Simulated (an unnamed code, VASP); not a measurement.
# One calculation of Sn, two programs

```xyz
1
Lattice="-1.8911 1.8978 1.8732 1.8971 -1.9215 1.9029 1.8832 1.9136 -1.8969" Properties=species:S:1:pos:R:3 pbc="T T T"
Sn    0.0000    0.0000    0.0000
```

Alike in both runs: task relaxation of cell and atoms; functional BLYP; k mesh 10 × 10 × 10; occupations fermi-dirac, width 0.05 eV; no spin polarisation.

|  | VASP | unnamed code |
| --- | --- | --- |
| version | VASP 6.6.1 | unnamed code |
| potentials or method | VASP PAW PBE potentials, release 64 (Sn_d) | unnamed-code PAW |
| plane-wave cutoff (eV) | 600 | 420 |
| valence electrons in the cell | 14 | 14 |

VASP gave:

```
gap on the k mesh at the Fermi level, each at its own relaxed structure (eV)  : none
relaxed volume (Å³/atom)                                                      : 30.89
relaxed length of the cell vector where the two differ most in proportion (Å) : 3.480
```

Q: What did the unnamed code give for the same quantities?

A: gap on the k mesh at the Fermi level, each at its own relaxed structure (eV): none; relaxed volume (Å³/atom): 30.88; relaxed length of the cell vector where the two differ most in proportion (Å): 3.493.

VASP's potentials were made for PBE, not for BLYP. A gap of «none» marks a metal or a gap that the smearing closes.

Noted on the unnamed code's run: the plane-wave basis is chosen anew once the cell has moved, so the energies of steps on either side of that aren't comparable.

How long it took:

|  | VASP | unnamed code |
| --- | --- | --- |
| wall time | not given | 149 s |
| run on | 1 core | 2 threads |
| processor | Intel Xeon 8259CL | Intel Xeon Platinum 8375C (Ice Lake) |
| launch command | `mpirun -np 1 vasp_std > vasp.out` | `dft run input.yaml --threads 2 --pin off --max-ram 5632MiB --backend cpu --events-out ev --progress --plain --runs-dir out` |

Each time is that of a single run on a host shared with other jobs, which can slow it. The unnamed code's time covers its whole relaxation, of 32 steps. The unnamed code was a development build. These times show the scale of the cost.
